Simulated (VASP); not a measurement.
Input of a VASP 6.6.1 run:

INCAR

```
SYSTEM = Pb
PREC = Accurate
ENCUT = 500
EDIFF = 1E-6
ISMEAR = 0
SIGMA = 0.1
LREAL = .False.
LASPH = .True.
NELM = 120
ALGO = Normal
ISIF = 2
LWAVE = .False.
LCHARG = .False.
GGA = PE
IVDW = 12
NBANDS = 13
GGA_COMPAT = .False.
```

KPOINTS

```
Automatic mesh
0
Gamma
  14 14 14
  0 0 0
```

The input POSCAR:

```
Pb
1.0
    0.0000000000      2.4796423424      2.4796423424
    2.4796423424      0.0000000000      2.4796423424
    2.4796423424      2.4796423424      0.0000000000
Pb
1
Direct
    0.0000000000      0.0000000000      0.0000000000
```

Potentials or basis: VASP PAW PBE potentials, release 64 (Pb_d).

Launch:

```console
$ cat potpaw_PBE.64/Pb_d/POTCAR > POTCAR
$ mpirun -np 1 vasp_std > vasp.out
```

(1) Estimate the pressure.

(2) Estimate the dispersion energy per atom.

(3) Predict the band gap on the k mesh.

Answers

(1) -0.1 GPa.

(2) -0.407 eV.

(3) zero (bands 7 and 8 overlap by 8.92 eV).

Caveat: spin-orbit coupling is left out, which moves the levels of the heavy elements.

Run time: the PBE+D3(BJ) single point behind this took 24 s (wall time) on one MPI rank of Intel Xeon 8481C. The host was shared, so the time is rough.
